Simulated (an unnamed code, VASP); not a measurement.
**Two plane-wave programs on BAs**

```
B As
1.0
     4.89774    0.00000    0.00000
    -2.44887    4.24156    0.00000
     0.00000    0.00000    3.95158
B As
3 3
Direct
  0.50000 0.00000 0.00000
  0.50000 0.50000 0.00000
  0.00000 0.50000 0.00000
  0.00000 0.00000 0.00000
  0.33333 0.66667 0.50000
  0.66667 0.33333 0.50000
```

Alike in both runs: task single point; functional PBE; k mesh 6 × 6 × 4; occupations gaussian, width 0.1 eV; no spin polarisation.

|  | VASP | unnamed code |
| --- | --- | --- |
| version | VASP 6.6.1 | unnamed code |
| potentials or method | VASP PAW PBE potentials, release 64 (B, As) | scalar-relativistic, plane waves, PAW |
| plane-wave cutoff (eV) | 520 | 420 |
| valence electrons in the cell | 24 | 54 |

```csv
,VASP,unnamed code,unnamed code less VASP
gap on the k mesh at the Fermi level (eV),none,none,-
pressure (GPa),-0.4,-0.6,-0.18
"traceless stress, the component that is largest in VASP (GPa)",-1.71,-1.76,-0.046
```

A gap of «none» marks a metal or a gap that the smearing closes. VASP's potentials hold 24 valence electrons a cell and the unnamed code's 54, so a difference there can come from the potentials and not from the codes.

The k mesh is coarse, so the values compare programs but aren't converged.

Cost of the runs:

|  | VASP | unnamed code |
| --- | --- | --- |
| wall time | not given | 3.5 s |
| run on | 1 core | 1 thread |
| processor | AMD EPYC 9R45 (Zen 5) | Arm Neoverse V2 |
| launch command | `mpirun -np 1 vasp_std > vasp.out` | `dft run input.yaml --threads 1 --pin off --max-ram 2560MiB --backend cpu --events-out ev --progress --plain --runs-dir out` |

Each run was timed once on a host shared with other jobs, which can slow it. A run may also have computed things that aren't shown. The unnamed code was a development build. These times show the scale of the cost.
